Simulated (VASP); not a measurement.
# BN (P6_3mc) in VASP: single point with LDA

Aim: the single point of BN with LDA.

Everything below comes from runs of VASP 6.6.1. Logs are shortened: lines on timing, memory, paths and dates and some standing lists are left out, and cuts for length are marked.

## (1) The cell of the first run

The structure is hexagonal, space group P6_3mc (No. 186). Conventional cell: a = 2.523 Å, b = 2.523 Å, c = 4.174 Å, α = 90.00°, β = 90.00°, γ = 120.00°. Within 2.1 Å of B (site symmetry 3m) lie 4 N at 1.55 to 1.56 Å. Within 2.1 Å of N (site symmetry 3m) lie 4 B at 1.55 to 1.56 Å.

## (2) Single point, LDA

The input, INCAR:

```
ALGO     = Normal         # electronic algorithm
EDIFF    = 1E-6           # SCF threshold, eV
ENCUT    = 600            # plane-wave cutoff, eV
GGA      = CA             # functional
GGA_COMPAT= False        
ISIF     = 2              # what is computed and relaxed
ISMEAR   = 0              # smearing method
LASPH    = True           # aspherical terms in the spheres
LCHARG   = False          # write CHGCAR
LREAL    = False          # projectors in reciprocal space
LWAVE    = False          # write WAVECAR
NBANDS   = 16             # bands
NELM     = 120            # most SCF steps
PREC     = Accurate       # precision mode
SIGMA    = 0.02           # smearing width, eV
```

The input, KPOINTS:

```
k-points
0
Gamma
  9 9 4
```

The input, POSCAR:

```
BN
1.0
    2.5226925573      0.0000000000      0.0000000000
   -1.2613462786      2.1847158405      0.0000000000
    0.0000000000      0.0000000000      4.1743817631
B N
2 2
Direct
    0.6666666667      0.3333333333      0.9997143243
    0.3333333333      0.6666666667      0.4997143243
    0.6666666667      0.3333333333      0.6252856757
    0.3333333333      0.6666666667      0.1252856757
```

Potentials or basis: VASP PAW LDA potentials, release 64 (B, N).

Launch:

```bash
$ cat potpaw_LDA.64/B/POTCAR potpaw_LDA.64/N/POTCAR > POTCAR
$ mpirun -np 1 vasp_std > vasp.out
```

OUTCAR:

```text
EDIFF = 1E-6
   ENCUT = 600
   GGA = CA
   ISIF = 2
   ISMEAR = 0
   LASPH = True
   LREAL = False
   NELM = 120
   PREC = Accurate

 ion  position               nearest neighbor table
   1  0.667  0.333  1.000-   4 1.55   4 1.55   4 1.55   3 1.56
   2  0.333  0.667  0.500-   3 1.55   3 1.55   3 1.55   4 1.56
   3  0.667  0.333  0.625-   2 1.55   2 1.55   2 1.55   1 1.56
   4  0.333  0.667  0.125-   1 1.55   1 1.55   1 1.55   2 1.56

  LATTYP: Found a hexagonal cell.
 ALAT       =     2.5226925573
 C/A-ratio  =     1.6547326590

  Lattice vectors:

 A1 = (   2.5226925573,   0.0000000000,   0.0000000000)
 A2 = (  -1.2613462786,   2.1847158405,   0.0000000000)
 A3 = (   0.0000000000,   0.0000000000,   4.1743817631)

Analysis of symmetry for initial positions (statically):
=====================================================================
 Subroutine PRICEL returns:
 Original cell was already a primitive cell.

 Routine SETGRP: Setting up the symmetry group for a
 hexagonal supercell.

 Subroutine GETGRP returns: Found 12 space group operations
 (whereof  6 operations were pure point group operations)
 out of a pool of 24 trial point group operations.

The static configuration has the point symmetry C_3v.
 The point group associated with its full space group is C_6v.

Analysis of symmetry for dynamics (positions and initial velocities):
=====================================================================
 Subroutine PRICEL returns:
 Original cell was already a primitive cell.

 Routine SETGRP: Setting up the symmetry group for a
 hexagonal supercell.

 Subroutine GETGRP returns: Found 12 space group operations
 (whereof  6 operations were pure point group operations)
 out of a pool of 24 trial point group operations.

The dynamic configuration has the point symmetry C_3v.
 The point group associated with its full space group is C_6v.

 Subroutine INISYM returns: Found 12 space group operations
 (whereof  6 operations are pure point group operations),
 and found     1 'primitive' translations

----------------------------------------------------------------------------------------

                                     Primitive cell

  volume of cell :      23.0065

  direct lattice vectors                    reciprocal lattice vectors
     2.522692557  0.000000000  0.000000000     0.396401851  0.228862716  0.000000000
    -1.261346279  2.184715841  0.000000000     0.000000000  0.457725431  0.000000000
     0.000000000  0.000000000  4.174381763     0.000000000  0.000000000  0.239556432

  length of vectors
     2.522692557  2.522692557  4.174381763     0.457725431  0.457725431  0.239556432

  position of ions in fractional coordinates (direct lattice)
     0.666666667  0.333333333  0.999714324
     0.333333333  0.666666667  0.499714324
     0.666666667  0.333333333  0.625285676
     0.333333333  0.666666667  0.125285676

  ion indices of the primitive-cell ions
   primitive index   ion index
                 1           1
                 2           2
                 3           3
                 4           4

----------------------------------------------------------------------------------------

 KPOINTS: k-points

Automatic generation of k-mesh.
 Grid dimensions read from file:
 generate k-points for:    9    9    4

 Generating k-lattice:

  Cartesian coordinates                     Fractional coordinates (reciprocal lattice)
     0.044044650  0.025429191  0.000000000     0.111111111 -0.000000000  0.000000000
     0.000000000  0.050858381  0.000000000     0.000000000  0.111111111  0.000000000
     0.000000000  0.000000000  0.059889108     0.000000000  0.000000000  0.250000000

  Length of vectors
     0.050858381  0.050858381  0.059889108

  Shift w.r.t. Gamma in fractional coordinates (k-lattice)
     0.000000000  0.000000000  0.000000000

 Subroutine IBZKPT returns following result:
 ===========================================

 Found     36 irreducible k-points:

 Following reciprocal coordinates:
            Coordinates               Weight
  0.000000  0.000000  0.000000      1.000000
  0.111111  0.000000  0.000000      6.000000
  0.222222  0.000000  0.000000      6.000000
  0.333333  0.000000  0.000000      6.000000
  0.444444  0.000000  0.000000      6.000000
  0.111111  0.111111  0.000000      6.000000
[... 16 lines left out ...]
  0.333333  0.222222  0.250000     24.000000
  0.333333  0.333333  0.250000      4.000000
 [... further k-points ...]
   k-points           NKPTS =     36   k-points in BZ     NKDIM =     36   number of bands    NBANDS=     16
   number of dos      NEDOS =    301   number of ions     NIONS =      4
   total plane-waves  NPLWV =  14400
   dimension x,y,z NGX =    20 NGY =   20 NGZ =   36
   dimension x,y,z NGXF=    40 NGYF=   40 NGZF=   72
   ions per type =               2   2
   NGX,Y,Z   is equivalent  to a cutoff of  13.18, 13.18, 14.34 a.u.
   NGXF,Y,Z  is equivalent  to a cutoff of  26.36, 26.36, 28.67 a.u.
 SYSTEM =  unknown system
   PREC   = accura    normal or accurate (medium, high low for compatibility)
   ISTART =      0    job   : 0-new  1-cont  2-samecut
   ICHARG =      2    charge: 1-file 2-atom 10-const
   ISPIN  =      1    spin polarized calculation?
   LNONCOLLINEAR =      F non collinear calculations
   LSORBIT =      F    spin-orbit coupling
   LASPH  =      T    aspherical Exc in radial PAW
   ENCUT  =  600.0 eV  44.10 Ry    6.64 a.u.   5.04  5.04  8.34*2*pi/ulx,y,z
   NELM   =    120;   NELMIN=  2; NELMDL= -5     # of ELM steps
   EDIFF  = 0.1E-05   stopping-criterion for ELM
   LREAL  =      F    real-space projection
   EDIFFG = 0.1E-04   stopping-criterion for IOM
   NSW    =      0    number of steps for IOM
   IBRION =     -1    ionic relax: 0-MD 1-quasi-New 2-CG
   NFREE  =      0    steps in history (QN), initial steepest desc. (CG)
   ISIF   =      2    stress and relaxation
   ISYM   =      2    0-nonsym 1-usesym 2-fastsym
   POTIM  = 0.5000    time-step for ionic-motion
   TEBEG  =    0.0;   TEEND  =   0.0 temperature during run
   PSTRESS=    0.0 pullay stress
   NELECT =      16.0000    total number of electrons
   NUPDOWN=      -1.0000    fix difference up-down
   EMIN   =  10.00;   EMAX   =-10.00  energy-range for DOS
   EFERMI =   0.00;   METHOD = LEGACY
   ISMEAR =     0;   SIGMA  =   0.02  broadening in eV -4-tet -1-fermi 0-gaus
   EFERMI_NEDOS =   21; number of points for ismear=-14 and -15
   IALGO  =     38    algorithm
   IMIX   =      4    mixing-type and parameters
     AMIX     =   0.40;   BMIX     =  1.00
     AMIX_MAG =   1.60;   BMIX_MAG =  1.00
  volume/ion in A,a.u.               =       5.75        38.81
  Fermi-wavevector in a.u.,A,eV,Ry     =   1.450433  2.740921 28.623337  2.103756
  Thomas-Fermi vector in A             =   2.568046
   LORBIT       =      0    0 simple, 1 ext, 2 COOP (PROOUT), +10 PAW based schemes
   GGA     = CA    functional components
   LHFCALC =     F    Hartree Fock is set to
   AEXX    =    0.0000 exact exchange contribution
   IVDW    =     0    specifies the selected vdW correction
   LEPSILON=     F    determine dielectric tensor
   LRPA    =     F    only Hartree local field effects (RPA)
 non-spin polarized calculation
 Gauss-broadening in eV      SIGMA  =   0.02
  energy-cutoff  :      600.00
  volume of cell :       23.01
 maximum number of plane-waves:       780
   NGX = 11   NGY = 11   NGZ = 17

 number of electron      16.0000002 magnetization

 Free energy of the ion-electron system (eV)
  ---------------------------------------------------
  ext. energy  EPLUGINS =         0.00000000
  ---------------------------------------------------
  free energy    TOTEN  =       -38.76040357 eV

  energy without entropy =      -38.76040357  energy(sigma->0) =      -38.76040357

 E-fermi :   8.0910     XC(G=0): -13.2246

 val. band max:        7.8915389882   @ k =   0.0000   0.0000   0.0000
 cond. band min:      12.7964880575   @ k =   0.3333   0.3333   0.0000
 fundamental gap:      4.9049490693
 Fermi energy:         8.0910497485

 k-point     1 :       0.0000    0.0000    0.0000
  band No.  band energies     occupation
      1     -12.6681      2.00000
      2      -8.3290      2.00000
      3      -3.3159      2.00000
      4       5.7023      2.00000
      5       5.7023      2.00000
      6       7.5968      2.00000
[... 8 lines left out ...]
     15      19.8582      0.00000
     16      24.2019      0.00000

 k-point     2 :       0.1111    0.0000    0.0000
  band No.  band energies     occupation
      1     -12.3930      2.00000
      2      -8.1165      2.00000
      3      -3.0454      2.00000
      4       4.5180      2.00000
      5       5.2060      2.00000
      6       6.9160      2.00000
[... 8 lines left out ...]
     15      20.6386      0.00000
     16      23.7668      0.00000

 k-point     3 :       0.2222    0.0000    0.0000
  band No.  band energies     occupation
      1     -11.5829      2.00000
      2      -7.5352      2.00000
      3      -2.2539      2.00000
      4       1.9821      2.00000
      5       4.2033      2.00000
      6       4.7278      2.00000
[... 8 lines left out ...]
     15      22.4803      0.00000
     16      23.1966      0.00000

 k-point     4 :       0.3333    0.0000    0.0000
  band No.  band energies     occupation
      1     -10.3004      2.00000
      2      -6.8587      2.00000
      3      -1.0718      2.00000
      4      -0.4453      2.00000
      5       2.3168      2.00000
      6       3.3102      2.00000
[... 8 lines left out ...]
     15      23.9752      0.00000
     16      24.4596      0.00000

 k-point     5 :       0.4444    0.0000    0.0000
  band No.  band energies     occupation
      1      -8.7929      2.00000
      2      -6.8946      2.00000
      3      -1.7211      2.00000
      4       0.1564      2.00000
      5       0.6581      2.00000
      6       2.8133      2.00000
[... 8 lines left out ...]
     15      24.3065      0.00000
     16      25.7185      0.00000

 k-point     6 :       0.1111    0.1111    0.0000
  band No.  band energies     occupation
      1     -11.8502      2.00000
      2      -7.7171      2.00000
      3      -2.5133      2.00000
      4       2.9993      2.00000
      5       3.9387      2.00000
      6       5.7402      2.00000
[... 8 lines left out ...]
     15      22.3409      0.00000
     16      23.3064      0.00000
[... 267 lines left out ...]
 k-point    21 :       0.4444    0.1111    0.2500
  band No.  band energies     occupation
      1      -8.0048      2.00000
      2      -7.1030      2.00000
      3      -2.2351      2.00000
      4      -0.9714      2.00000
      5       1.8067      2.00000
      6       2.8386      2.00000
[... 8 lines left out ...]
     15      24.2544      0.00000
     16      25.4760      0.00000

 k-point    22 :       0.2222    0.2222    0.2500
  band No.  band energies     occupation
      1      -9.2532      2.00000
      2      -7.1899      2.00000
      3      -0.7912      2.00000
      4       0.3032      2.00000
      5       1.7530      2.00000
      6       1.9839      2.00000
[... 8 lines left out ...]
     15      23.2995      0.00000
     16      24.0946      0.00000

 k-point    23 :       0.3333    0.2222    0.2500
  band No.  band energies     occupation
      1      -7.9282      2.00000
      2      -6.8326      2.00000
      3      -1.5637      2.00000
      4      -0.5421      2.00000
      5       0.5497      2.00000
      6       2.3704      2.00000
[... 8 lines left out ...]
     15      23.8320      0.00000
     16      24.7791      0.00000

 k-point    24 :       0.3333    0.3333    0.2500
  band No.  band energies     occupation
      1      -7.0475      2.00000
      2      -7.0475      2.00000
      3      -1.2902      2.00000
      4      -0.4432      2.00000
      5      -0.4432      2.00000
      6       1.3846      2.00000
[... 8 lines left out ...]
     15      24.5810      0.00000
     16      24.5810      0.00000

 [... further k-points ...]

------------------------ aborting loop because EDIFF is reached ----------------------------------------

  FORCE on cell =-STRESS in cart. coord.  units (eV):
  Direction    XX          YY          ZZ          XY          YZ          ZX
  --------------------------------------------------------------------------------------
  -------------------------------------------------------------------------------------
  Total        0.1401070      0.1401070      0.1326253      0.0000000      0.0000000      0.0000000
  in kB        9.7570571      9.7570571      9.2360321      0.0000000      0.0000000      0.0000000
  external PRESSURE =       9.5833821 kB  Pullay stress =       0.0000000 kB

 VOLUME and BASIS-vectors are now :
 -----------------------------------------------------------------------------
  energy-cutoff  :      600.00
  volume of cell :       23.01
      direct lattice vectors                 reciprocal lattice vectors
     2.522692557  0.000000000  0.000000000     0.396401851  0.228862716  0.000000000
    -1.261346279  2.184715841  0.000000000     0.000000000  0.457725431  0.000000000
     0.000000000  0.000000000  4.174381763     0.000000000  0.000000000  0.239556432

 POSITION                                       TOTAL-FORCE (eV/Angst)
 -----------------------------------------------------------------------------------
      1.26135      0.72824      4.17319        -0.000000      0.000000     -0.004940
     -0.00000      1.45648      2.08600         0.000000      0.000000     -0.004940
      1.26135      0.72824      2.61018         0.000000     -0.000000      0.004940
     -0.00000      1.45648      0.52299        -0.000000     -0.000000      0.004940
 -----------------------------------------------------------------------------------
    total drift:                               -0.000000     -0.000000      0.000569

  FREE ENERGIE OF THE ION-ELECTRON SYSTEM (eV)
  ---------------------------------------------------
  free  energy   TOTEN  =       -38.7604035699 eV

  energy  without entropy=      -38.7604035699  energy(sigma->0) =      -38.76040357
```

Run time: 12 s. Hardware: 1 thread of Intel Xeon 8481C, shared host; peak memory 0.13 GiB.

What came out:

```yaml
Free_energy: -38.7604 eV
Pressure: 1.0 GPa
Largest_force: 0.005 eV/Å
Band_gap_on_the_k_mesh: 4.91 eV (least direct gap 8.28 eV)
```

Forces in eV/Å, atoms in the order of the input:
```
B    0.000  0.000 -0.005
B    0.000  0.000 -0.005
N    0.000  0.000  0.005
N    0.000  0.000  0.005
```

Levels at points of the mesh, in eV from the valence-band top:
```
           k point  band 5  band 6  band 7  band 8  band 9  band 10  band 11  band 12
(0.00, 0.00, 0.00)   -2.19   -0.29    0.00    0.00    8.34     8.34     8.63     9.94
(0.00, 0.00, 0.50)   -1.21   -1.21   -1.21   -1.21    9.71     9.71     9.94     9.94
```

A k mesh can miss the band edges.
